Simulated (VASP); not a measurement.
Mn: single point with r2SCAN

Mn:

```
Mn
1.0
     0.00000    1.68821    1.68821
     1.68821    0.00000    1.68821
     1.68821    1.68821    0.00000
Mn
1
Direct
  0.00000 0.00000 0.00000
```

This cell differs from its parent crystal: volume scaled by 0.92.

```
Program             : VASP 6.6.1
Task                : single point
Functional          : r2SCAN
Potentials or basis : VASP PAW PBE potentials, release 64 (Mn_pv)
Cutoff              : 520 eV
k mesh              : 17 × 17 × 17
Occupations         : fermi-dirac, width 0.1 eV
Spin                : no spin polarisation
```

```yaml
Pressure: 31.3 GPa
```

Levels at points of the mesh, in eV from the Fermi level:
```
           k point  band 5  band 6  band 7  band 8  band 9  band 10
(0.00, 0.00, 0.00)   -1.47   -1.47   -1.47    0.74    0.74    22.71
```

It took 2.3 min on 1 thread of AMD EPYC 7R43 64-Core Processor (Zen 3), with other jobs on the host, peak memory 0.1 GiB.

Caveat: the PAW data sets were made with another functional, which shifts forces and pressure a little; the run has no spin polarisation. Spin polarisation is off, so any magnetic state and its effect on volume and gap are missing.
